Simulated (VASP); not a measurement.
Write the native input for VASP 6.6.1 that does the following.

```yaml
Task: single point
Functional: PBE
Potentials_or_basis: VASP PAW PBE potentials, release 64 (Cl, O)
Cutoff: 520 eV
k_mesh: 11 × 11 × 11
Occupations: fermi-dirac, width 0.0612256 eV
Spin: no spin polarisation
Dipole_correction: no
Further_INCAR_settings: ALGO = Normal; EDIFF = 1e-06; NBANDS = 17
```

The structure of Cl2O (antifluorite type) lies in POSCAR:

```
Cl2O
1.0
    0.0000000000      2.9899870216      2.9899870216
    2.9899870216      0.0000000000      2.9899870216
    2.9899870216      2.9899870216      0.0000000000
Cl O
2 1
Direct
    0.2500000000      0.2500000000      0.2500000000
    0.7500000000      0.7500000000      0.7500000000
    0.0000000000      0.0000000000      0.0000000000
```

These files were run (other wordings do the same):

INCAR

```
PREC = Accurate ; ENCUT = 520
EDIFF = 1E-6 ; ISMEAR = -1
SIGMA = 0.06122561905347299 ; LREAL = False
LASPH = True ; NELM = 100
ALGO = Normal ; ISIF = 2
LWAVE = False ; LCHARG = False
GGA = PE ; NBANDS = 17
```

KPOINTS

```
regular mesh
0
Gamma
  11 11 11
```

Potentials or basis: VASP PAW PBE potentials, release 64 (Cl, O).

Command:

```console
$ cat potpaw_PBE.64/Cl/POTCAR potpaw_PBE.64/O/POTCAR > POTCAR
$ mpirun -np 1 vasp_std > vasp.out
```

Results of the run:

| Property | Result |
| --- | --- |
| Pressure | 0.8 GPa |
| Band gap on the k mesh | zero (bands 10 and 11 overlap by 0.31 eV) |

It took 44 s on 1 thread of Intel(R) Xeon(R) Platinum 8488C (Sapphire Rapids) (shared host), peak memory 0.19 GiB.
